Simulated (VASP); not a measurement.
Here is a VASP 6.6.1 calculation.

File INCAR:

```
  ALGO = Normal
  EDIFF = 1E-6
  ENCUT = 520
  GGA = CA
  GGA_COMPAT = F
  ISIF = 2
  ISMEAR = -1
  LASPH = T
  LCHARG = F
  LREAL = F
  LWAVE = F
  NBANDS = 62
  NELM = 120
  NELMDL = -8
  PREC = Accurate
  SIGMA = 0.15
```

The input KPOINTS:

```
k-points
0
Gamma
  4 4 1
```

The input POSCAR:

```
SiOs12
1.0
    5.4800000000      0.0000000000      0.0000000000
    2.7400000000      4.7458190000      0.0000000000
    0.0000000000      0.0000000000     17.3264600000
Os Si
12 1
Direct
    0.0000000000      0.0000000000      0.0577151940
    0.5000000000      0.0000000000      0.0577151940
   -0.0000000527      0.5000001054      0.0577151940
    0.4999999473      0.5000001054      0.0577151940
   -0.1684441579      0.3342240823      0.1764049898
    0.3328438419      0.3332904184      0.1766398329
   -0.1731334840      0.8365702527      0.1742297042
    0.3328416710      0.8338560742      0.1766426610
   -0.0037421336     -0.0096518641      0.2968303393
    0.4942164711      0.0029440651      0.2979287748
   -0.0036577085      0.5134081178      0.2968239329
    0.4967656046      0.5015016375      0.2953561201
    1.1001735056      0.1999416750      0.4008027606
```

Potentials or basis: VASP PAW LDA potentials, release 64 (Os, Si).

Run with:

```bash
$ cat potpaw_LDA.64/Os/POTCAR potpaw_LDA.64/Si/POTCAR > POTCAR
$ mpirun -np 1 vasp_std > vasp.out
```

(1) Estimate the largest force.

(2) What does it give for the band gap on the k mesh?

Answers

(1) 0.255 eV/Å.

(2) zero (bands 50 and 51 overlap by 1.20 eV).

Caveat: there is no dipole correction, which matters where the two faces differ; spin-orbit coupling is left out, which moves the levels of the heavy elements.

The LDA single point behind this (13 atoms in its input) needed 32 min on one MPI rank of Intel Xeon 8259CL. The host was shared with other jobs, which can slow a run.
